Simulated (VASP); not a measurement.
Set up this calculation in VASP 6.6.1, as the native input.

* Task: single point
* Functional: PBEsol
* Potentials or basis: VASP PAW PBE potentials, release 64 (B, N)
* Cutoff: 600 eV
* k mesh: 9 × 9 × 6
* Occupations: gaussian, width 0.01 eV
* Spin: no spin polarisation
* Dipole correction: no
* Further INCAR settings: ALGO = Normal; EDIFF = 1e-06; NBANDS = 16

The structure of BN lies in POSCAR:

```
BN
1.0
    2.5500000000      0.0000000000      0.0000000000
   -1.2750000000      2.2083647797      0.0000000000
    0.0000000000      0.0000000000      4.2100000000
B N
2 2
Direct
    0.3333333333      0.6666666667     -0.0002827120
    0.6666666667      0.3333333333      0.4997172880
    0.3333333333      0.6666666667      0.3742827120
    0.6666666667      0.3333333333      0.8742827120
```

These files were run (other wordings do the same):

INCAR

```
PREC = Accurate ; ENCUT = 600
EDIFF = 1E-6 ; ISMEAR = 0
SIGMA = 0.01 ; LREAL = False
LASPH = True ; NELM = 120
ALGO = Normal ; ISIF = 2
LWAVE = False ; LCHARG = True
GGA = PS ; LELF = True
LVHAR = True ; NBANDS = 16
GGA_COMPAT = False
```

KPOINTS

```
Automatic mesh
0
Gamma
  9 9 6
```

Potentials or basis: VASP PAW PBE potentials, release 64 (B, N).

Run with:

```bash
$ cat potpaw_PBE.64/B/POTCAR potpaw_PBE.64/N/POTCAR > POTCAR
$ mpirun -np 1 vasp_std > vasp.out
```

Results of the run:

```yaml
Pressure: -3.0 GPa
Band_gap_on_the_k_mesh: 4.97 eV (least direct gap 8.16 eV)
```

Caveat: the PAW data sets were made with another functional, which shifts forces and pressure a little.

Run time: 16 s on 1 thread of Intel Xeon 8481C (shared host), peak memory 0.14 GiB.
